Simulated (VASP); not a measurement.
A run of VASP 6.6.1 is set up as follows.

INCAR

```
PREC = Accurate
ENCUT = 750
EDIFF = 1E-6
ISMEAR = 0
SIGMA = 0.15
LREAL = False
LASPH = True
NELM = 120
ALGO = Normal
ISIF = 2
LWAVE = False
LCHARG = True
GGA = PE
LELF = True
LVHAR = True
NBANDS = 27
GGA_COMPAT = False
```

KPOINTS

```
Automatic mesh
0
Gamma
  3 3 2
```

The input POSCAR:

```
Li4GeN2
1.0
    4.8885353717      0.0000000030      0.0000000000
   -2.4442676884      4.2335958177      0.0000000000
    0.0000000000      0.0000000000      3.9999667679
Li Ge N
4 1 2
Direct
    0.5006070371      0.0000000000      0.5000000000
    0.0000000000      0.5006070371      0.5000000000
    0.4993929629      0.4993929629      0.5000000000
    0.0000000000      0.0000000000      0.5000000000
    0.0000000000      0.0000000000      0.0000000000
    0.3333333333      0.6666666667      0.0000000000
    0.6666666667      0.3333333333      0.0000000000
```

Potentials or basis: VASP PAW PBE potentials, release 64 (Li_sv, Ge_d, N).

Run with:

```console
$ cat potpaw_PBE.64/Li_sv/POTCAR potpaw_PBE.64/Ge_d/POTCAR potpaw_PBE.64/N/POTCAR > POTCAR
$ mpirun -np 1 vasp_std > vasp.out
```

Task: What does it give for the pressure?

Result: -0.1 GPa.

Task: Estimate the band gap on the k mesh.

Result: 0.10 eV (least direct gap 0.17 eV).

Task: What does it give for the largest force?

Result: 0.007 eV/Å.

Stress tensor (GPa, compression positive):
```
 0.03  0.00  0.00
 0.00  0.03  0.00
 0.00  0.00 -0.21
```

Caveat: the k points lie up to 0.79 Å⁻¹ apart. A k mesh can miss the band edges.

Run time: the PBE single point behind this (7 atoms in its input) took 27 s of wall time on one MPI rank of Intel Xeon 8481C. The host was shared with other jobs, which can slow a run.
